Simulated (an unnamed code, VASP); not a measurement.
# One calculation of Sb, two programs

```
Sb
1.0
     2.11022    1.21834    3.68128
    -2.11022    1.21834    3.68128
     0.00000   -2.43668    3.68128
Sb
2
Cartesian
  0.0000 0.0000 8.4652
  0.0000 0.0000 2.5786
```

Alike in both runs: task single point; functional r2SCAN; k mesh 8 × 8 × 8; occupations fermi-dirac, width 0.05 eV; no spin polarisation.

```csv
,VASP,unnamed code
version,VASP 6.6.1,unnamed code
potentials or method,"VASP PAW PBE potentials, release 64 (Sb_d_GW)",unnamed-code PAW
plane-wave cutoff (eV),550,500
valence electrons in the cell,30,30
```

The unnamed code gave:

- gap on the k mesh at the Fermi level (eV): none
- pressure (GPa): 6.1
- traceless stress, the component that is largest in VASP (GPa): -0.73
- rms of the force components (eV/Å): 0.201

Q: Which values does VASP return?

A: gap on the k mesh at the Fermi level (eV): none; pressure (GPa): 6.1; traceless stress, the component that is largest in VASP (GPa): -0.74; rms of the force components (eV/Å): 0.211.

VASP's potentials were made for PBE, not for r2SCAN. Atom by atom the forces differ by 0.010 eV/Å (rms over components). A gap of «none» marks a metal or a gap that the smearing closes.

Neither program's run includes spin-orbit coupling.

Run times:

|  | VASP | unnamed code |
| --- | --- | --- |
| wall time | not given | 7.4 s |
| run on | 1 core | 2 threads |
| processor | AMD EPYC 7R13 (Zen 3) | Arm Neoverse V1 |
| launch command | `mpirun -np 1 vasp_std > vasp.out` | `dft run input.yaml --threads 2 --pin off --max-ram 5120MiB --backend cpu --events-out ev --progress --plain --runs-dir out` |

Each run was timed once on a host shared with other jobs, which can slow it. A run may also have computed things that aren't shown. The unnamed code was a development build. These times show the scale of the cost.
